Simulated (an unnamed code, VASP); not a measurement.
# Two plane-wave programs on PC4

File INCAR:

```
PREC = Accurate ; ENCUT = 600
EDIFF = 1E-6 ; ISMEAR = 0
SIGMA = 0.1 ; LREAL = F
LASPH = T ; NELM = 60
ALGO = Normal ; ISIF = 3
LWAVE = F ; LCHARG = F
GGA = PE ; IBRION = 2
NSW = 100 ; EDIFFG = -0.01
```

The input KPOINTS:

```
Automatic mesh
0
Gamma
  16 16 16
```

File POSCAR:

```
PC4
1.0
   -3.2071741358      3.2071741358      1.2273636447
    3.2071741358     -3.2071741358      1.2273636447
    3.2071741358      3.2071741358     -1.2273636447
P C
1 4
Direct
    0.0000000000      0.0000000000      0.0000000000
    0.7856447328      0.2143552672      0.0000000000
    0.2143552672      0.7856447328      0.0000000000
    0.2143552672      0.2143552672      0.4287105343
    0.7856447328      0.7856447328      0.5712894657
```

Input for the unnamed code:

```yaml
crystal:
  lattice:
    - [-3.2071741358, 3.2071741358, 1.2273636447]
    - [3.2071741358, -3.2071741358, 1.2273636447]
    - [3.2071741358, 3.2071741358, -1.2273636447]
  atoms:
    - { symbol: P, position: [0.0, 0.0, 0.0] }
    - { symbol: C, position: [0.7856447328, 0.2143552672, 0.0] }
    - { symbol: C, position: [0.2143552672, 0.7856447328, 0.0] }
    - { symbol: C, position: [0.2143552672, 0.2143552672, 0.4287105343] }
    - { symbol: C, position: [0.7856447328, 0.7856447328, 0.5712894657] }
basis:
  ecutwfc: 420
kpoints:
  mp_grid: { grid: [16, 16, 16] }
hamiltonian:
  xc: pbe
scf:
  occupations: { method: gaussian, width: 0.1 }
output:
  forces: true
  stress: true
  eigenvalues: true
relax:
  adjacent_minimum: "off"
  f_tol: 0.01
  max_steps: 80
  cell: { stress_tol: 0.05 }
```

Change from the starting cell: species swapped into the VAu4 type (I4/m, No. 87).

Alike in both runs: task relaxation of cell and atoms; functional PBE; k mesh 16 × 16 × 16; occupations gaussian, width 0.1 eV; no spin polarisation.

```csv
,VASP,unnamed code
version,VASP 6.6.1,unnamed code
potentials or method,"VASP PAW PBE potentials, release 64 (P, C)","scalar-relativistic, plane waves, PAW"
plane-wave cutoff (eV),600,420
valence electrons in the cell,21,21
```

```csv
,VASP,unnamed code,unnamed code less VASP
"gap on the k mesh at the Fermi level, each at its own relaxed structure (eV)",none,none,-
relaxed volume (Å³/atom),10.04,10.07,+0.025
relaxed length of the cell vector where the two differ most in proportion (Å),4.682,4.688,+0.0056
```

A gap of «none» marks a metal or a gap that the smearing closes.

Time and hardware:

|  | unnamed code | VASP |
| --- | --- | --- |
| wall time | 190 s | not given |
| run on | 1 thread | 1 core |
| processor | Intel Xeon at 2.5 GHz (Skylake/Cascade Lake) | Intel Xeon Platinum 8488C (Sapphire Rapids) |
| launch command | `dft run input.yaml --threads 1 --pin off --max-ram 2560MiB --backend cpu --events-out ev --progress --plain --runs-dir out` | `mpirun -np 1 vasp_std > vasp.out` |

Each time is that of a single run on a host shared with other jobs, which can slow it. The unnamed code's time covers its whole relaxation, of 6 steps. The unnamed code was a development build. These times show the scale of the cost.
